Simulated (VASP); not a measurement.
A run of VASP 6.6.1 is set up as follows.

File INCAR:

```
PREC = Accurate ; ENCUT = 450
EDIFF = 1E-7 ; ISMEAR = 0
SIGMA = 0.05 ; LREAL = F
LASPH = T ; NELM = 120
ALGO = Normal ; ISIF = 2
LWAVE = F ; LCHARG = F
LDIPOL = T ; IDIPOL = 3
DIPOL = 0.5 0.5 0.351 ; GGA = PE
IVDW = 12 ; IBRION = 2
NSW = 40 ; EDIFFG = -0.003
GGA_COMPAT = F ; NELMIN = 4
NELMDL = -8
```

The input KPOINTS:

```
regular mesh
0
Gamma
  6 6 1
```

POSCAR

```
InAs
1.0
    4.3353545871      0.0000000000      0.0000000000
   -2.1676772936      3.7545272069      0.0000000000
    0.0000000000      0.0000000000     18.8390631830
In As
2 2
Selective dynamics
Direct
    0.3333333333      0.6666666667      0.2803224763  F F T
    0.1666666667      1.3333333333      0.4632690085  F F T
    0.6666666667      0.3333333333      0.2388653807  F F F
    0.5000000000      1.0000000000      0.4198142068  F F T
```

Potentials or basis: VASP PAW PBE potentials, release 64 (In_d, As).

Launch:

```console
$ cat potpaw_PBE.64/In_d/POTCAR potpaw_PBE.64/As/POTCAR > POTCAR
$ mpirun -np 1 vasp_std > vasp.out
```

Estimate the dispersion energy per atom.

-0.214 eV.

Estimate the energy gained by relaxing.

0.4 meV/atom.

Estimate the band gap on the k mesh.

0.45 eV (least direct gap 0.74 eV).

Final structure:
```
CELL_PARAMETERS angstrom
4.33535 0.00000 0.00000
-2.16768 3.75453 0.00000
0.00000 0.00000 18.83906
ATOMIC_POSITIONS crystal
In 0.33333 0.66667 0.28065
In 0.16667 0.33333 0.46431
As 0.66667 0.33333 0.23887
As 0.50000 0.00000 0.41899
```

Caveat: the cell differs from its parent crystal (layers slid over each other); spin-orbit coupling is left out, which moves the levels of the heavy elements.

Cost: the PBE+D3(BJ) relaxation behind this (4 atoms in its input) took 7.5 min of wall time on one MPI rank of Intel Xeon Platinum 8488C (Sapphire Rapids). The host was shared with other jobs.
